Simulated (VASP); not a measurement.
The system is BaHg.

```
Ba Hg
1.0
     4.17876    0.00000    0.00000
     0.00000    4.17876    0.00000
     0.00000    0.00000    4.17876
Ba Hg
1 1
Direct
  0.00000 0.00000 0.00000
  0.50000 0.50000 0.50000
```

| Item | Value |
| --- | --- |
| Program | VASP 6.6.1 |
| Task | relaxation of cell and atoms |
| Functional | LDA |
| Potentials or basis | VASP PAW LDA potentials, release 64 (Ba_sv, Hg) |
| Cutoff | 500 eV |
| k mesh | 6 × 6 × 6 |
| Occupations | methfessel-paxton, width 0.02 eV |
| Spin | no spin polarisation |

At the start: pressure -2.4 GPa; volume 36.48 Å³/atom.

**Question.** How do energy, volume and symmetry change on relaxing?

**Answer.** Over 3 steps the energy falls by 25.6 meV/atom and the volume is 33.38 Å³/atom (-8.5 %); space group Pm-3m (No. 221, to 0.1 Å) before and after.

Step by step:
```
step  energy change (eV)  largest force (eV/Å)  pressure (GPa)  volume (Å³)
   1              0.0000                0.0000           -2.43        72.97
   2             -0.0508                0.0000           -0.26        67.29
   3             -0.0513                0.0000           -0.01        66.77
```

Final structure:
```cif
data_structure
_symmetry_space_group_name_H-M 'P 1'
_symmetry_Int_Tables_number 1
_cell_length_a 4.0569
_cell_length_b 4.0569
_cell_length_c 4.0569
_cell_angle_alpha 90.000
_cell_angle_beta 90.000
_cell_angle_gamma 90.000
_cell_volume 66.77
loop_
_atom_site_label
_atom_site_type_symbol
_atom_site_fract_x
_atom_site_fract_y
_atom_site_fract_z
_atom_site_occupancy
Ba1 Ba 0.00000 0.00000 0.00000 1
Hg1 Hg 0.50000 0.50000 0.50000 1
```

Time and hardware: the LDA cell relaxation behind this (2 atoms in its input) took 54 s on one MPI rank of Intel Xeon 8259CL. The command was `mpirun -np 1 vasp_std > vasp.out`. The host was shared, so the time is rough.
